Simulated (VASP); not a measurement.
# Be3S5 (R32) in VASP: single point with PBE

Aim: the single point of Be3S5 with PBE.

All numbers are computed with VASP 6.6.1; they aren't measurements. Logs are shortened: lines on timing, memory, paths and dates and some standing lists are left out, and cuts for length are marked.

### 1 The cell of the first run

It takes space group R32 (No. 155, trigonal). The conventional cell has a = 6.982 Å, b = 6.982 Å, c = 8.310 Å, α = 90.00°, β = 90.00°, γ = 120.00°. Be (site symmetry 2) has 6 S at 2.10 to 2.82 Å within 2.9 Å. S (site symmetry 2) has 4 Be at 2.10 to 2.82 Å and 2 S at 2.45 Å within 2.9 Å. S (site symmetry 32) has 6 S at 2.45 Å and 3 Be at 3.09 Å within 3.2 Å. Within 3.6 Å of S (site symmetry 32) lie 6 Be at 2.48 Å and 12 S at 3.39 to 3.59 Å.

The cell was generated, and may not be a known phase.

### 2 Single point, PBE

Contents of INCAR:

```
SYSTEM = Be3S5
PREC = Accurate
ENCUT = 600
EDIFF = 1E-6
ISMEAR = 0
SIGMA = 0.2
LREAL = .False.
LASPH = .True.
NELM = 120
ALGO = Normal
ISIF = 2
LWAVE = .False.
LCHARG = .False.
GGA = PE
NBANDS = 28
GGA_COMPAT = .False.
```

Contents of KPOINTS:

```
regular mesh
0
Gamma
  3 3 3
  0 0 0
```

Contents of POSCAR:

```
Be3S5
1.0
    3.4911328405      2.0156064852      2.7701580963
   -3.4911328405      2.0156064852      2.7701580963
    0.0000000000     -4.0312129705      2.7701580963
Be S
3 5
Direct
    0.4418465901      0.5581534099      0.0000000000
    0.0000000000      0.4418465901      0.5581534099
    0.5581534099      0.0000000000      0.4418465901
   -0.0145254413      1.0145254413      0.5000000000
    0.5000000000     -0.0145254413      1.0145254413
    1.0145254413      0.5000000000     -0.0145254413
    0.0000000000      0.0000000000      0.0000000000
    0.5000000000      0.5000000000      0.5000000000
```

Potentials or basis: VASP PAW PBE potentials, release 64 (Be, S).

The run is started by

```bash
$ cat potpaw_PBE.64/Be/POTCAR potpaw_PBE.64/S/POTCAR > POTCAR
$ mpirun -np 1 vasp_std > vasp.out
```

OUTCAR:

```text
SYSTEM = Be3S5
   PREC = Accurate
   ENCUT = 600
   EDIFF = 1E-6
   ISMEAR = 0
   LREAL = .False.
   LASPH = .True.
   NELM = 120
   ISIF = 2
   GGA = PE

 ion  position               nearest neighbor table
   1  0.442  0.558  0.000-   5 2.10   6 2.10   8 2.48   8 2.48
   2  0.000  0.442  0.558-   4 2.10   6 2.10   8 2.48   8 2.48
   3  0.558  0.000  0.442-   4 2.10   5 2.10   8 2.48   8 2.48
   4  0.985  0.015  0.500-   2 2.10   3 2.10   7 2.45   7 2.45
   5  0.500  0.985  0.015-   1 2.10   3 2.10   7 2.45   7 2.45
   6  0.015  0.500  0.985-   1 2.10   2 2.10   7 2.45   7 2.45
   7  0.000  0.000  0.000-   6 2.45   5 2.45   6 2.45   5 2.45   4 2.45   4 2.45
   8  0.500  0.500  0.500-   3 2.48   2 2.48   3 2.48   2 2.48   1 2.48   1 2.48

  LATTYP: Found a trigonal (rhomboedric) cell.
 ALAT       =     4.8912630160
 COS(alpha) =    -0.0188745428

  Lattice vectors:

 A1 = (   3.4911328405,   2.0156064852,   2.7701580963)
 A2 = (  -3.4911328405,   2.0156064852,   2.7701580963)
 A3 = (   0.0000000000,  -4.0312129705,   2.7701580963)

Analysis of symmetry for initial positions (statically):
=====================================================================
 Subroutine PRICEL returns:
 Original cell was already a primitive cell.

 Routine SETGRP: Setting up the symmetry group for a
 trigonal (rhombohedral) supercell.

 Subroutine GETGRP returns: Found  6 space group operations
 (whereof  6 operations were pure point group operations)
 out of a pool of 12 trial point group operations.

The static configuration has the point symmetry D_3 .

Analysis of symmetry for dynamics (positions and initial velocities):
=====================================================================
 Subroutine PRICEL returns:
 Original cell was already a primitive cell.

 Routine SETGRP: Setting up the symmetry group for a
 trigonal (rhombohedral) supercell.

 Subroutine GETGRP returns: Found  6 space group operations
 (whereof  6 operations were pure point group operations)
 out of a pool of 12 trial point group operations.

The dynamic configuration has the point symmetry D_3 .

 Subroutine INISYM returns: Found  6 space group operations
 (whereof  6 operations are pure point group operations),
 and found     1 'primitive' translations

----------------------------------------------------------------------------------------

                                     Primitive cell

  volume of cell :     116.9575

  direct lattice vectors                    reciprocal lattice vectors
     3.491132841  2.015606485  2.770158096     0.143219987  0.082688098  0.120330076
    -3.491132841  2.015606485  2.770158096    -0.143219987  0.082688098  0.120330076
     0.000000000 -4.031212971  2.770158096     0.000000000 -0.165376196  0.120330076

  length of vectors
     4.891263016  4.891263016  4.891263016     0.204520447  0.204520447  0.204520447

  position of ions in fractional coordinates (direct lattice)
     0.441846590  0.558153410  1.000000000
     0.000000000  0.441846590  0.558153410
     0.558153410  0.000000000  0.441846590
     0.985474559  0.014525441  0.500000000
     0.500000000  0.985474559  0.014525441
     0.014525441  0.500000000  0.985474559
     0.000000000  0.000000000  0.000000000
     0.500000000  0.500000000  0.500000000

  ion indices of the primitive-cell ions
   primitive index   ion index
                 1           1
                 2           2
                 3           3
                 4           4
                 5           5
                 6           6
                 7           7
                 8           8

----------------------------------------------------------------------------------------

 KPOINTS: regular mesh

Automatic generation of k-mesh.
 Grid dimensions read from file:
 generate k-points for:    3    3    3

 Generating k-lattice:

  Cartesian coordinates                     Fractional coordinates (reciprocal lattice)
     0.047739996  0.027562699  0.040110025     0.333333333  0.000000000  0.000000000
    -0.047739996  0.027562699  0.040110025     0.000000000  0.333333333  0.000000000
     0.000000000 -0.055125399  0.040110025    -0.000000000 -0.000000000  0.333333333

  Length of vectors
     0.068173482  0.068173482  0.068173482

  Shift w.r.t. Gamma in fractional coordinates (k-lattice)
     0.000000000  0.000000000  0.000000000

 Subroutine IBZKPT returns following result:
 ===========================================

 Found      6 irreducible k-points:

 Following reciprocal coordinates:
            Coordinates               Weight
  0.000000  0.000000  0.000000      1.000000
  0.333333  0.000000 -0.000000      6.000000
  0.333333  0.333333 -0.000000      6.000000
 -0.333333  0.333333  0.000000      6.000000
  0.333333  0.333333  0.333333      2.000000
 -0.333333  0.333333  0.333333      6.000000
   k-points           NKPTS =      6   k-points in BZ     NKDIM =      6   number of bands    NBANDS=     28
   number of dos      NEDOS =    301   number of ions     NIONS =      8
   total plane-waves  NPLWV =  64000
   dimension x,y,z NGX =    40 NGY =   40 NGZ =   40
   dimension x,y,z NGXF=    80 NGYF=   80 NGZF=   80
   ions per type =               3   5
   NGX,Y,Z   is equivalent  to a cutoff of  13.60, 13.60, 13.60 a.u.
   NGXF,Y,Z  is equivalent  to a cutoff of  27.19, 27.19, 27.19 a.u.
 SYSTEM =  Be3S5
   PREC   = accura    normal or accurate (medium, high low for compatibility)
   ISTART =      0    job   : 0-new  1-cont  2-samecut
   ICHARG =      2    charge: 1-file 2-atom 10-const
   ISPIN  =      1    spin polarized calculation?
   LNONCOLLINEAR =      F non collinear calculations
   LSORBIT =      F    spin-orbit coupling
   LASPH  =      T    aspherical Exc in radial PAW
   ENCUT  =  600.0 eV  44.10 Ry    6.64 a.u.   9.77  9.77  9.77*2*pi/ulx,y,z
   NELM   =    120;   NELMIN=  2; NELMDL= -5     # of ELM steps
   EDIFF  = 0.1E-05   stopping-criterion for ELM
   LREAL  =      F    real-space projection
   EDIFFG = 0.1E-04   stopping-criterion for IOM
   NSW    =      0    number of steps for IOM
   IBRION =     -1    ionic relax: 0-MD 1-quasi-New 2-CG
   NFREE  =      0    steps in history (QN), initial steepest desc. (CG)
   ISIF   =      2    stress and relaxation
   ISYM   =      2    0-nonsym 1-usesym 2-fastsym
   POTIM  = 0.5000    time-step for ionic-motion
   TEBEG  =    0.0;   TEEND  =   0.0 temperature during run
   PSTRESS=    0.0 pullay stress
   NELECT =      36.0000    total number of electrons
   NUPDOWN=      -1.0000    fix difference up-down
   EMIN   =  10.00;   EMAX   =-10.00  energy-range for DOS
   EFERMI =   0.00;   METHOD = LEGACY
   ISMEAR =     0;   SIGMA  =   0.20  broadening in eV -4-tet -1-fermi 0-gaus
   EFERMI_NEDOS =   21; number of points for ismear=-14 and -15
   IALGO  =     38    algorithm
   IMIX   =      4    mixing-type and parameters
     AMIX     =   0.40;   BMIX     =  1.00
     AMIX_MAG =   1.60;   BMIX_MAG =  1.00
  volume/ion in A,a.u.               =      14.62        98.66
  Fermi-wavevector in a.u.,A,eV,Ry     =   1.105350  2.088808 16.623570  1.221798
  Thomas-Fermi vector in A             =   2.241835
   LORBIT       =      0    0 simple, 1 ext, 2 COOP (PROOUT), +10 PAW based schemes
   GGA     = PE    functional components
   LHFCALC =     F    Hartree Fock is set to
   AEXX    =    0.0000 exact exchange contribution
   IVDW    =     0    specifies the selected vdW correction
   LEPSILON=     F    determine dielectric tensor
   LRPA    =     F    only Hartree local field effects (RPA)
 non-spin polarized calculation
 Gauss-broadening in eV      SIGMA  =   0.20
  energy-cutoff  :      600.00
  volume of cell :      116.96
 maximum number of plane-waves:      3906
   NGX = 19   NGY = 19   NGZ = 19

 number of electron      36.0000006 magnetization

 Free energy of the ion-electron system (eV)
  ---------------------------------------------------
  ext. energy  EPLUGINS =         0.00000000
  ---------------------------------------------------
  free energy    TOTEN  =       -32.19492430 eV

  energy without entropy =      -32.07259688  energy(sigma->0) =      -32.13376059

 E-fermi :   6.8039     XC(G=0): -10.2113

 val. band max:        6.7878270708   @ k =   0.3333   0.0000  -0.0000
 cond. band min:       6.8711585477   @ k =   0.3333   0.3333   0.3333
 fundamental gap:      0.0833314769
 Fermi energy:         6.8039106140

 k-point     1 :       0.0000    0.0000    0.0000
  band No.  band energies     occupation
      1     -10.1144      2.00000
      2      -6.5316      2.00000
      3      -6.5316      2.00000
      4      -6.3535      2.00000
      5      -3.6811      2.00000
      6      -1.3431      2.00000
[... 20 lines left out ...]
     27      13.0174      0.00000
     28      13.0174      0.00000

 k-point     2 :       0.3333    0.0000   -0.0000
  band No.  band energies     occupation
      1      -9.7623      2.00000
      2      -7.4627      2.00000
      3      -6.4675      2.00000
      4      -6.1122      2.00000
      5      -4.4717      2.00000
      6      -1.0938      2.00000
[... 20 lines left out ...]
     27      12.2161      0.00000
     28      12.4098      0.00000

 k-point     3 :       0.3333    0.3333   -0.0000
  band No.  band energies     occupation
      1      -9.3846      2.00000
      2      -7.4383      2.00000
      3      -7.0204      2.00000
      4      -6.2501      2.00000
      5      -5.1200      2.00000
      6      -0.7350      2.00000
[... 20 lines left out ...]
     27      12.5204      0.00000
     28      12.9545      0.00000

 k-point     4 :      -0.3333    0.3333    0.0000
  band No.  band energies     occupation
      1      -9.3982      2.00000
      2      -7.2438      2.00000
      3      -7.2020      2.00000
      4      -6.2327      2.00000
      5      -5.1429      2.00000
      6      -0.7434      2.00000
[... 20 lines left out ...]
     27      12.3247      0.00000
     28      12.6884      0.00000

 k-point     5 :       0.3333    0.3333    0.3333
  band No.  band energies     occupation
      1      -8.9473      2.00000
      2      -7.4394      2.00000
      3      -7.0760      2.00000
      4      -6.5304      2.00000
      5      -5.9970      2.00000
      6      -0.4083      2.00000
[... 20 lines left out ...]
     27      11.7582      0.00000
     28      12.2589      0.00000

 k-point     6 :      -0.3333    0.3333    0.3333
  band No.  band energies     occupation
      1      -8.9819      2.00000
      2      -7.3055      2.00000
      3      -7.1020      2.00000
      4      -6.5355      2.00000
      5      -6.0677      2.00000
      6      -0.2859      2.00000
[... 20 lines left out ...]
     27      11.7072      0.00000
     28      11.9310      0.00000

------------------------ aborting loop because EDIFF is reached ----------------------------------------

  FORCE on cell =-STRESS in cart. coord.  units (eV):
  Direction    XX          YY          ZZ          XY          YZ          ZX
  --------------------------------------------------------------------------------------
  -------------------------------------------------------------------------------------
  Total        0.3252949      0.3252949      0.2172555      0.0000000     -0.0000000      0.0000000
  in kB        4.4561507      4.4561507      2.9761399      0.0000000     -0.0000000      0.0000000
  external PRESSURE =       3.9628138 kB  Pullay stress =       0.0000000 kB

 VOLUME and BASIS-vectors are now :
 -----------------------------------------------------------------------------
  energy-cutoff  :      600.00
  volume of cell :      116.96
      direct lattice vectors                 reciprocal lattice vectors
     3.491132841  2.015606485  2.770158096     0.143219987  0.082688098  0.120330076
    -3.491132841  2.015606485  2.770158096    -0.143219987  0.082688098  0.120330076
     0.000000000 -4.031212971  2.770158096     0.000000000 -0.165376196  0.120330076

 POSITION                                       TOTAL-FORCE (eV/Angst)
 -----------------------------------------------------------------------------------
     -0.40604      2.01561      2.77016        -0.015984      0.000000      0.000000
     -1.54255     -1.35945      2.77016         0.007992     -0.013842     -0.000000
      1.94859     -0.65616      2.77016         0.007992      0.013842     -0.000000
      3.38971     -0.00000      4.15524         0.012982      0.000000     -0.000000
     -1.69486      2.93558      4.15524        -0.006491      0.011243     -0.000000
     -1.69486     -2.93558      4.15524        -0.006491     -0.011243     -0.000000
      0.00000      0.00000      0.00000        -0.000000      0.000000     -0.000000
      0.00000     -0.00000      4.15524        -0.000000      0.000000     -0.000000
 -----------------------------------------------------------------------------------
    total drift:                                0.000000     -0.000000      0.000000

  FREE ENERGIE OF THE ION-ELECTRON SYSTEM (eV)
  ---------------------------------------------------
  free  energy   TOTEN  =       -32.1949243029 eV

  energy  without entropy=      -32.0725968776  energy(sigma->0) =      -32.13376059
```

Run time: 20 s. Hardware: 1 thread of Intel Xeon 8481C, shared host; peak memory 0.23 GiB.

Results:

```
Free energy            : -32.1949 eV
Pressure               : 0.4 GPa
Largest force          : 0.016 eV/Å
Band gap on the k mesh : zero (bands 18 and 19 overlap by 0.10 eV)
```

Forces in eV/Å, atoms in the order of the input:
```
Be  -0.016  0.000  0.000
Be   0.008 -0.014  0.000
Be   0.008  0.014  0.000
S    0.013  0.000  0.000
S   -0.006  0.011  0.000
S   -0.006 -0.011  0.000
S    0.000  0.000  0.000
S    0.000  0.000  0.000
```

Levels at points of the mesh, in eV from the Fermi level:
| k point | band 14 | band 15 | band 16 | band 17 | band 18 | band 19 | band 20 | band 21 | band 22 | band 23 |
| --- | --- | --- | --- | --- | --- | --- | --- | --- | --- | --- |
| (0.00, 0.00, 0.00) | -4.08 | -1.96 | -1.96 | -1.85 | -0.09 | -0.09 | 1.77 | 2.15 | 2.15 | 3.04 |

Caveat: the k points lie up to 0.43 Å⁻¹ apart; semilocal functionals underestimate gaps, and a narrow one can read as zero.

The gap in the log of VASP goes by the Fermi energy; the results here count the filled bands.